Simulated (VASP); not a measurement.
# Y3Ge (I4/mmm) in VASP: single point with PBEsol

Aim: the single point of Y3Ge with PBEsol.

All numbers are computed with VASP 6.6.1; they aren't measurements. Logs are shortened: lines on timing, memory, paths and dates and some standing lists are left out, and cuts for length are marked.

### Step 1. The cell of the first run

Symmetry: I4/mmm, No. 139, tetragonal system. The conventional cell has a = 4.596 Å, b = 4.596 Å, c = 10.333 Å, α = 90.00°, β = 90.00°, γ = 90.00°. Within 4.3 Å of Y (site symmetry -4m2) lie 8 Y at 3.25 to 3.46 Å and 4 Ge at 3.46 Å. Within 4.3 Å of Y (site symmetry 4/mmm) lie 4 Ge at 3.25 Å and 8 Y at 3.46 Å. Ge (site symmetry 4/mmm) has 12 Y at 3.25 to 3.46 Å within 4.3 Å.

### Step 2. Single point, PBEsol (Sn replaced by Ge, lengths x 0.984, strained)

The input, INCAR:

```
SYSTEM = Y3Ge
  PREC = Accurate
  ENCUT = 500
  EDIFF = 1E-6
  ISMEAR = 0
  SIGMA = 0.1
  LREAL = .FALSE.
  LASPH = .TRUE.
  NELM = 120
  ALGO = Normal
  ISIF = 2
  LWAVE = .FALSE.
  LCHARG = .FALSE.
  GGA = PS
  NBANDS = 32
  GGA_COMPAT = .FALSE.
```

The input, KPOINTS:

```
regular mesh
0
G
  6 6 6
  0 0 0
```

The input, POSCAR:

```
Y3Ge
1.0
   -2.2977532271      2.2977532271      5.1667389668
    2.2977532271     -2.2977532271      5.1667389668
    2.2977532271      2.2977532271     -5.1667389668
Y Ge
3 1
Direct
    0.7500000000      0.2500000000      0.5000000000
    0.2500000000      0.7500000000      0.5000000000
    0.5000000000      0.5000000000      0.0000000000
    0.0000000000      0.0000000000      0.0000000000
```

Potentials or basis: VASP PAW PBE potentials, release 64 (Y_sv, Ge_d).

Command:

```bash
cat potpaw_PBE.64/Y_sv/POTCAR potpaw_PBE.64/Ge_d/POTCAR > POTCAR
mpirun -np 1 vasp_std > vasp.out
```

OUTCAR:

```text
SYSTEM = Y3Ge
   PREC = Accurate
   ENCUT = 500
   EDIFF = 1E-6
   ISMEAR = 0
   LREAL = .FALSE.
   LASPH = .TRUE.
   NELM = 120
   ISIF = 2
   GGA = PS

 ion  position               nearest neighbor table
   1  0.750  0.250  0.500-   2 3.25   2 3.25   2 3.25   2 3.25   4 3.46   3 3.46   4 3.46   4 3.46
                             3 3.46   3 3.46   4 3.46   3 3.46
   2  0.250  0.750  0.500-   1 3.25   1 3.25   1 3.25   1 3.25   4 3.46   3 3.46   4 3.46   3 3.46
                             4 3.46   4 3.46   3 3.46   3 3.46
   3  0.500  0.500  0.000-   4 3.25   4 3.25   4 3.25   4 3.25   2 3.46   1 3.46   2 3.46   1 3.46
                             2 3.46   2 3.46   1 3.46   1 3.46
   4  0.000  0.000  0.000-   3 3.25   3 3.25   3 3.25   3 3.25   2 3.46   1 3.46   2 3.46   2 3.46
                             1 3.46   1 3.46   2 3.46   1 3.46

  LATTYP: Found a body centered tetragonal cell.
 ALAT       =     4.5955064542
 C/A-ratio  =     2.2486048135

  Lattice vectors:

 A1 = (  -2.2977532271,   2.2977532271,   5.1667389668)
 A2 = (   2.2977532271,  -2.2977532271,   5.1667389668)
 A3 = (   2.2977532271,   2.2977532271,  -5.1667389668)

Analysis of symmetry for initial positions (statically):
=====================================================================
 Subroutine PRICEL returns:
 Original cell was already a primitive cell.

 Routine SETGRP: Setting up the symmetry group for a
 body centered tetragonal supercell.

 Subroutine GETGRP returns: Found 16 space group operations
 (whereof 16 operations were pure point group operations)
 out of a pool of 16 trial point group operations.

The static configuration has the point symmetry D_4h.

Analysis of symmetry for dynamics (positions and initial velocities):
=====================================================================
 Subroutine PRICEL returns:
 Original cell was already a primitive cell.

 Routine SETGRP: Setting up the symmetry group for a
 body centered tetragonal supercell.

 Subroutine GETGRP returns: Found 16 space group operations
 (whereof 16 operations were pure point group operations)
 out of a pool of 16 trial point group operations.

The dynamic configuration has the point symmetry D_4h.

 Subroutine INISYM returns: Found 16 space group operations
 (whereof 16 operations are pure point group operations),
 and found     1 'primitive' translations

----------------------------------------------------------------------------------------

                                     Primitive cell

  volume of cell :     109.1147

  direct lattice vectors                    reciprocal lattice vectors
    -2.297753227  2.297753227  5.166738967     0.000000000  0.217603872  0.096772839
     2.297753227 -2.297753227  5.166738967     0.217603872  0.000000000  0.096772839
     2.297753227  2.297753227 -5.166738967     0.217603872  0.217603872  0.000000000

  length of vectors
     6.103649018  6.103649018  6.103649018     0.238152110  0.238152110  0.307738348

  position of ions in fractional coordinates (direct lattice)
     0.750000000  0.250000000  0.500000000
     0.250000000  0.750000000  0.500000000
     0.500000000  0.500000000  0.000000000
     0.000000000  0.000000000  0.000000000

  ion indices of the primitive-cell ions
   primitive index   ion index
                 1           1
                 2           2
                 3           3
                 4           4

----------------------------------------------------------------------------------------

 KPOINTS: regular mesh

Automatic generation of k-mesh.
 Grid dimensions read from file:
 generate k-points for:    6    6    6

 Generating k-lattice:

  Cartesian coordinates                     Fractional coordinates (reciprocal lattice)
     0.000000000  0.036267312  0.016128807     0.166666667  0.000000000 -0.000000000
     0.036267312  0.000000000  0.016128807     0.000000000  0.166666667 -0.000000000
     0.036267312  0.036267312  0.000000000     0.000000000  0.000000000  0.166666667

  Length of vectors
     0.039692018  0.039692018  0.051289725

  Shift w.r.t. Gamma in fractional coordinates (k-lattice)
     0.000000000  0.000000000  0.000000000

 Subroutine IBZKPT returns following result:
 ===========================================

 Found     30 irreducible k-points:

 Following reciprocal coordinates:
            Coordinates               Weight
  0.000000  0.000000  0.000000      1.000000
  0.166667  0.000000  0.000000      8.000000
  0.333333  0.000000 -0.000000      8.000000
  0.500000 -0.000000  0.000000      4.000000
  0.166667  0.166667 -0.000000      8.000000
  0.333333  0.166667 -0.000000     16.000000
[... 16 lines left out ...]
 -0.333333 -0.333333  0.166667      8.000000
 -0.166667 -0.333333  0.166667      8.000000
 [... further k-points ...]
   k-points           NKPTS =     30   k-points in BZ     NKDIM =     30   number of bands    NBANDS=     32
   number of dos      NEDOS =    301   number of ions     NIONS =      4
   total plane-waves  NPLWV = 110592
   dimension x,y,z NGX =    48 NGY =   48 NGZ =   48
   dimension x,y,z NGXF=    96 NGYF=   96 NGZF=   96
   ions per type =               3   1
   NGX,Y,Z   is equivalent  to a cutoff of  13.07, 13.07, 13.07 a.u.
   NGXF,Y,Z  is equivalent  to a cutoff of  26.15, 26.15, 26.15 a.u.
 SYSTEM =  Y3Ge
   PREC   = accura    normal or accurate (medium, high low for compatibility)
   ISTART =      0    job   : 0-new  1-cont  2-samecut
   ICHARG =      2    charge: 1-file 2-atom 10-const
   ISPIN  =      1    spin polarized calculation?
   LNONCOLLINEAR =      F non collinear calculations
   LSORBIT =      F    spin-orbit coupling
   LASPH  =      T    aspherical Exc in radial PAW
   ENCUT  =  500.0 eV  36.75 Ry    6.06 a.u.  11.13 11.13 11.13*2*pi/ulx,y,z
   NELM   =    120;   NELMIN=  2; NELMDL= -5     # of ELM steps
   EDIFF  = 0.1E-05   stopping-criterion for ELM
   LREAL  =      F    real-space projection
   EDIFFG = 0.1E-04   stopping-criterion for IOM
   NSW    =      0    number of steps for IOM
   IBRION =     -1    ionic relax: 0-MD 1-quasi-New 2-CG
   NFREE  =      0    steps in history (QN), initial steepest desc. (CG)
   ISIF   =      2    stress and relaxation
   ISYM   =      2    0-nonsym 1-usesym 2-fastsym
   POTIM  = 0.5000    time-step for ionic-motion
   TEBEG  =    0.0;   TEEND  =   0.0 temperature during run
   PSTRESS=    0.0 pullay stress
   NELECT =      47.0000    total number of electrons
   NUPDOWN=      -1.0000    fix difference up-down
   EMIN   =  10.00;   EMAX   =-10.00  energy-range for DOS
   EFERMI =   0.00;   METHOD = LEGACY
   ISMEAR =     0;   SIGMA  =   0.10  broadening in eV -4-tet -1-fermi 0-gaus
   EFERMI_NEDOS =   21; number of points for ismear=-14 and -15
   IALGO  =     38    algorithm
   IMIX   =      4    mixing-type and parameters
     AMIX     =   0.40;   BMIX     =  1.00
     AMIX_MAG =   1.60;   BMIX_MAG =  1.00
  volume/ion in A,a.u.               =      27.28       184.09
  Fermi-wavevector in a.u.,A,eV,Ry     =   1.236364  2.336389 20.797811  1.528596
  Thomas-Fermi vector in A             =   2.370976
   LORBIT       =      0    0 simple, 1 ext, 2 COOP (PROOUT), +10 PAW based schemes
   GGA     = PS    functional components
   LHFCALC =     F    Hartree Fock is set to
   AEXX    =    0.0000 exact exchange contribution
   IVDW    =     0    specifies the selected vdW correction
   LEPSILON=     F    determine dielectric tensor
   LRPA    =     F    only Hartree local field effects (RPA)
 non-spin polarized calculation
 Gauss-broadening in eV      SIGMA  =   0.10
  energy-cutoff  :      500.00
  volume of cell :      109.11
 maximum number of plane-waves:      2802
 NGX is ok and might be reduce to    48

 number of electron      46.9999999 magnetization

 Free energy of the ion-electron system (eV)
  ---------------------------------------------------
  ext. energy  EPLUGINS =         0.00000000
  ---------------------------------------------------
  free energy    TOTEN  =       -26.64619981 eV

  energy without entropy =      -26.62131911  energy(sigma->0) =      -26.63375946

 E-fermi :   3.8755     XC(G=0): -10.1432

 val. band max:        3.8697129722   @ k =   0.0000   0.0000   0.0000
 cond. band min:       3.8899513443   @ k =   0.1667   0.1667  -0.0000
 fundamental gap:      0.0202383721
 Fermi energy:         3.8754581482

 k-point     1 :       0.0000    0.0000    0.0000
  band No.  band energies     occupation
      1     -38.7222      2.00000
      2     -38.6199      2.00000
      3     -38.5465      2.00000
      4     -20.0738      2.00000
      5     -20.0683      2.00000
      6     -20.0683      2.00000
[... 24 lines left out ...]
     31       7.3671      0.00000
     32       7.3671      0.00000

 k-point     2 :       0.1667    0.0000    0.0000
  band No.  band energies     occupation
      1     -38.7116      2.00000
      2     -38.6210      2.00000
      3     -38.5559      2.00000
      4     -20.0745      2.00000
      5     -20.0685      2.00000
      6     -20.0681      2.00000
[... 24 lines left out ...]
     31       7.0981      0.00000
     32       7.4282      0.00000

 k-point     3 :       0.3333    0.0000   -0.0000
  band No.  band energies     occupation
      1     -38.6852      2.00000
      2     -38.6220      2.00000
      3     -38.5808      2.00000
      4     -20.0758      2.00000
      5     -20.0687      2.00000
      6     -20.0676      2.00000
[... 24 lines left out ...]
     31       7.1236      0.00000
     32       7.3075      0.00000

 k-point     4 :       0.5000   -0.0000    0.0000
  band No.  band energies     occupation
      1     -38.6666      2.00000
      2     -38.6166      2.00000
      3     -38.6046      2.00000
      4     -20.0764      2.00000
      5     -20.0687      2.00000
      6     -20.0674      2.00000
[... 654 lines left out ...]
     31       7.0617      0.00000
     32       7.4980      0.00000

 k-point    23 :      -0.3333   -0.3333    0.1667
  band No.  band energies     occupation
      1     -38.6844      2.00000
      2     -38.6399      2.00000
      3     -38.5640      2.00000
      4     -20.0750      2.00000
      5     -20.0676      2.00000
      6     -20.0675      2.00000
[... 24 lines left out ...]
     31       7.3015      0.00000
     32       7.9011      0.00000

 k-point    24 :      -0.1667   -0.3333    0.1667
  band No.  band energies     occupation
      1     -38.7004      2.00000
      2     -38.6324      2.00000
      3     -38.5559      2.00000
      4     -20.0745      2.00000
      5     -20.0679      2.00000
      6     -20.0675      2.00000
[... 24 lines left out ...]
     31       7.3311      0.00000
     32       7.8074      0.00000

 [... further k-points ...]

------------------------ aborting loop because EDIFF is reached ----------------------------------------

  FORCE on cell =-STRESS in cart. coord.  units (eV):
  Direction    XX          YY          ZZ          XY          YZ          ZX
  --------------------------------------------------------------------------------------
  -------------------------------------------------------------------------------------
  Total       -2.8851014     -2.8851014     -2.1430442      0.0000000      0.0000000      0.0000000
  in kB      -42.3631630    -42.3631630    -31.4672238      0.0000000      0.0000000      0.0000000
  external PRESSURE =     -38.7311833 kB  Pullay stress =       0.0000000 kB

 VOLUME and BASIS-vectors are now :
 -----------------------------------------------------------------------------
  energy-cutoff  :      500.00
  volume of cell :      109.11
      direct lattice vectors                 reciprocal lattice vectors
    -2.297753227  2.297753227  5.166738967     0.000000000  0.217603872  0.096772839
     2.297753227 -2.297753227  5.166738967     0.217603872  0.000000000  0.096772839
     2.297753227  2.297753227 -5.166738967     0.217603872  0.217603872  0.000000000

 POSITION                                       TOTAL-FORCE (eV/Angst)
 -----------------------------------------------------------------------------------
     -0.00000      2.29775      2.58337        -0.000000     -0.000000     -0.000000
      2.29775     -0.00000      2.58337         0.000000     -0.000000     -0.000000
      0.00000      0.00000      5.16674        -0.000000      0.000000      0.000000
      0.00000      0.00000      0.00000        -0.000000      0.000000      0.000000
 -----------------------------------------------------------------------------------
    total drift:                                0.000000     -0.000000      0.000000

  FREE ENERGIE OF THE ION-ELECTRON SYSTEM (eV)
  ---------------------------------------------------
  free  energy   TOTEN  =       -26.6461998111 eV

  energy  without entropy=      -26.6213191127  energy(sigma->0) =      -26.63375946
```

It took 3.1 min on 1 thread of Intel Xeon (Emerald Rapids), shared host; peak memory 0.39 GiB.

What came out:

| Property | Result |
| --- | --- |
| Free energy | -26.6462 eV |
| Pressure | -3.9 GPa |
| Band gap on the k mesh | zero (an odd number of electrons rules out a gap without spin polarisation) |

Stress tensor (GPa, compression positive):
```
-4.24  0.00  0.00
 0.00 -4.24  0.00
 0.00  0.00 -3.15
```

Levels at points of the mesh, in eV from the Fermi level:
```
           k point  band 22  band 23  band 24  band 25  band 26  band 27
(0.00, 0.00, 0.00)    -1.19    -0.48    -0.01     0.20     0.58     1.19
(0.50, 0.00, 0.00)    -0.77    -0.56     0.38     1.05     1.46     1.52
(0.50, 0.50, 0.00)    -1.52    -1.28     0.18     0.65     0.90     1.23
(0.50, 0.50, 0.50)    -0.55    -0.55    -0.21    -0.15    -0.15     0.47
```

Caveat: the cell differs from its parent crystal (Sn replaced by Ge, lengths x 0.984, strained); the cell stands under tension; the PAW data sets were made with another functional, which shifts forces and pressure a little.

The gap in the log of VASP goes by the Fermi energy; the results here count the filled bands.